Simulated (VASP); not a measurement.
The system is Ni.

```
CELL_PARAMETERS angstrom
0.00000 1.76725 1.76725
1.76725 0.00000 1.76725
1.76725 1.76725 0.00000
ATOMIC_POSITIONS crystal
Ni 0.00000 0.00000 0.00000
```

Base run:

```yaml
Program: VASP 6.6.1
Functional: PBE
Potentials_or_basis: VASP PAW PBE potentials, release 64 (Ni)
Cutoff: 600 eV
k_mesh: 13 × 13 × 13
Occupations: fermi-dirac, width 0.1 eV
Spin: collinear spin, ferromagnetic start
Starting_moments: "[1.19] μB"
Fixed_moment: 1.19 μB
```

Its results: pressure 3.4 GPa; net moment 1.19 μB per cell; site moments Ni +1.17 μB.

The run is repeated on the same cell with these changes: fixed moment from 1.19 μB to none; moments at the start from [1.19] to [0.2]. What comes out?

Pressure -2.5 GPa; net moment 0.62 μB per cell; site moments Ni +0.63 μB.

Caveats: the cell stands under pressure (at least some runs); the total moment is fixed, so each spin has its own Fermi level and the state may be an excited one (at least some runs).

Time and hardware: of two timed runs behind this (PBE single point), the shorter took 23 s of wall time and the longer 26 s, on one MPI rank of Intel Xeon 8481C. Launch command: `mpirun -np 1 vasp_std > vasp.out`. The hosts were shared with other jobs.
